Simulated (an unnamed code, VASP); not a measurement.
Two plane-wave programs on BAs

The input INCAR:

```
SYSTEM = BAs
PREC = Accurate
ENCUT = 600
EDIFF = 1E-6
ISMEAR = -1
SIGMA = 0.02
LREAL = .False.
LASPH = .True.
NELM = 60
ALGO = Normal
ISIF = 3
LWAVE = .False.
LCHARG = .False.
IBRION = 2
NSW = 80
EDIFFG = -0.01
```

Contents of KPOINTS:

```
regular mesh
0
Gamma
  10 10 10
  0 0 0
```

The input POSCAR:

```
BAs
1.0
    0.0000000000      2.3885000000      2.3885000000
    2.3885000000      0.0000000000      2.3885000000
    2.3885000000      2.3885000000      0.0000000000
B As
1 1
Direct
    0.0000000000      0.0000000000      0.0000000000
    0.2500000000      0.2500000000      0.2500000000
```

Input for the unnamed code:

```yaml
crystal:
  lattice:
    - [0.0, 2.3885, 2.3885]
    - [2.3885, 0.0, 2.3885]
    - [2.3885, 2.3885, 0.0]
  atoms:
    - { symbol: B, position: [0.0, 0.0, 0.0] }
    - { symbol: As, position: [0.25, 0.25, 0.25] }
  symmetry: { tolerance: 0.0003 }
hamiltonian:
  xc: lda
  pseudopotentials: { kind: paw, paw: { folder: soft_1 } }
basis:
  ecutwfc: 420
magnetization:
  spin_polarized: false
scf:
  occupations: { method: fermi_dirac, width: 0.02 }
kpoints:
  mp_grid: { grid: [10, 10, 10], shift: [0, 0, 0] }
output:
  forces: true
  stress: true
  eigenvalues: true
relax:
  max_steps: 60
  cell: {}
```

Alike in both runs: task relaxation of cell and atoms; functional LDA; k mesh 10 × 10 × 10; occupations fermi-dirac, width 0.02 eV; no spin polarisation.

|  | VASP | unnamed code |
| --- | --- | --- |
| version | VASP 6.6.1 | unnamed code |
| potentials or method | VASP PAW LDA potentials, release 64 (B, As) | PAW plane waves |
| plane-wave cutoff (eV) | 600 | 420 |
| valence electrons in the cell | 8 | 18 |

VASP gave:

* gap on the k mesh at the Fermi level, each at its own relaxed structure (eV): 1.10
* relaxed volume (Å³/atom): 13.33
* relaxed length of the cell vector where the two differ most in proportion (Å): 3.353

**Question.** Estimate the unnamed code's values.

**Answer.** gap on the k mesh at the Fermi level, each at its own relaxed structure (eV): 1.10; relaxed volume (Å³/atom): 13.24; relaxed length of the cell vector where the two differ most in proportion (Å): 3.346.

The unnamed code warns that its potentials were made for another functional, while VASP's fit it. LDA's correlation is that of Perdew and Zunger in VASP and of Perdew and Wang (1992) in the unnamed code. VASP's potentials hold 8 valence electrons a cell and the unnamed code's 18, so a difference there can come from the potentials and not from the codes.

How long it took:

- unnamed code: 4.6 s of wall time on 2 threads of an Arm Neoverse V1, started by `dft run input.yaml --threads 2 --pin off --max-ram 5632MiB --backend cpu --events-out ev --progress --plain --runs-dir out`.

Each time is that of a single run on a host shared with other jobs, which can slow it. The unnamed code's time covers its whole relaxation, of 4 steps. The unnamed code was a development build. These times show the scale of the cost.
